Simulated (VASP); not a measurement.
Runs of VASP 6.6.1 on Ir. The structure is that of space group Fm-3m (No. 225), or close to it. The cells are those of the table. 

```csv
task,level,spin,cell,cutoff (eV),gap on the mesh (eV),pressure (GPa)
single point,PBE,off,"a = 2.715 Å, angles 60.0°, 1 atom",500,none,(a)
electric field gradients,r2SCAN,off,"a = 2.751 Å, angles 60.0°, 1 atom",440,none,(b)
electric field gradients,PBE,"non-collinear, zero start, SOC","a = 2.715 Å, angles 60.0°, 1 atom",400,-,10.7
single point,PBEsol,off,"a = 2.715 Å, angles 60.0°, 1 atom",500,none,-1.8
electric field gradients,PBE,off,"a = 2.715 Å, angles 60.0°, 1 atom",400,none,9.7
single point,r2SCAN,off,"a = 2.715 Å, angles 60.0°, 1 atom",550,none,4.0
```

Alike in all rows: potentials or basis VASP PAW PBE potentials, release 64 (Ir); k mesh 18 × 18 × 18; smearing fermi-dirac 0.05 eV.

Problem. Estimate the missing entries.

Solution. (a) 9.6; (b) -10.2.

Caveats: spin-orbit coupling is left out, which moves the levels of the heavy elements (at least some runs); the cell stands under pressure (at least some runs); the PAW data sets were made with another functional, which shifts forces and pressure a little (at least some runs); the cell stands under tension (at least some runs).

A k mesh can miss the band edges, and rows without SOC leave out spin-orbit coupling on Ir.

A gap of «none» marks levels without a gap at the run's occupations.

Timing: 6 timed runs behind this took 18 s to 2.6 min of wall time each (median 45 s), on one MPI rank of Intel Xeon 8481C. Among them: PBEsol single point, 18 s; PBE single point, 19 s; r2SCAN single point, 66 s. Launch command of the longest: `mpirun -np 1 vasp_std > vasp.out`. This isn't a like-for-like benchmark. The hosts were shared with other jobs.
